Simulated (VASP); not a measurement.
Cr: relaxation of cell and atoms with PBEsol

Crystal: Cr.

```
Cr
1.0
    -1.42392    1.42392    1.42392
     1.42392   -1.42392    1.42392
     1.42392    1.42392   -1.42392
Cr
1
Direct
  0.00000 0.00000 0.00000
```

```json
{
 "Program": "VASP 6.6.1",
 "Task": "relaxation of cell and atoms",
 "Functional": "PBEsol",
 "Potentials or basis": "VASP PAW PBE potentials, release 64 (Cr_pv)",
 "Cutoff": "500 eV",
 "k mesh": "20 × 20 × 20",
 "Occupations": "gaussian, width 0.1 eV",
 "Spin": "no spin polarisation",
 "Dipole correction": "no",
 "Further INCAR settings": "ALGO = Normal; EDIFF = 1e-07; IBRION = 2; EDIFFG = -0.005; NSW = 70; ISIF = 3"
}
```

- Relaxed volume: 11.12 Å³/atom
- Relaxed cell: a = 2.435 Å, b = 2.435 Å, c = 2.435 Å, α = 109.47°, β = 109.47°, γ = 109.47°
- Space group after relaxing (to 0.1 Å): Im-3m (No. 229)
- Energy gained by relaxing: 13.8 meV/atom
- Ionic steps: 4
- Pressure after relaxing: 0.0 GPa
- Band gap on the k mesh: zero (bands 6 and 7 overlap by 3.56 eV)

The path:
```
step  energy change (eV)  largest force (eV/Å)  pressure (GPa)  volume (Å³)
   1              0.0000                0.0000          -10.01        11.55
   2              0.0353                0.0000           22.67        10.38
   3             -0.0138                0.0000           -0.27        11.13
   4             -0.0138                0.0000            0.02        11.12
```

Final structure:
```cif
data_structure
_symmetry_space_group_name_H-M 'P 1'
_symmetry_Int_Tables_number 1
_cell_length_a 2.4354
_cell_length_b 2.4354
_cell_length_c 2.4354
_cell_angle_alpha 109.471
_cell_angle_beta 109.471
_cell_angle_gamma 109.471
_cell_volume 11.12
loop_
_atom_site_label
_atom_site_type_symbol
_atom_site_fract_x
_atom_site_fract_y
_atom_site_fract_z
_atom_site_occupancy
Cr1 Cr 0.00000 0.00000 0.00000 1
```

Levels at points of the mesh, in eV from the Fermi level:
| k point | band 3 | band 4 | band 5 | band 6 | band 7 | band 8 | band 9 | band 10 |
| --- | --- | --- | --- | --- | --- | --- | --- | --- |
| (0.00, 0.00, 0.00) | -42.54 | -8.04 | -0.98 | -0.98 | -0.98 | 1.15 | 1.15 | 7.09 |
| (0.50, 0.00, 0.00) | -42.55 | -4.67 | -2.62 | 1.17 | 1.19 | 1.52 | 3.00 | 7.09 |
| (0.50, 0.50, 0.50) | -43.26 | -4.61 | -4.61 | 2.59 | 2.59 | 2.59 | 7.09 | 10.90 |

It took 51 s on 1 thread of Intel(R) Xeon(R) Platinum 8259CL CPU @ 2.50GHz (Skylake/Cascade Lake) (shared host), peak memory 0.15 GiB.

Caveat: the PAW data sets were made with another functional, which shifts forces and pressure a little; the run has no spin polarisation. Spin polarisation is off, so any magnetic state and its effect on volume and gap are missing.
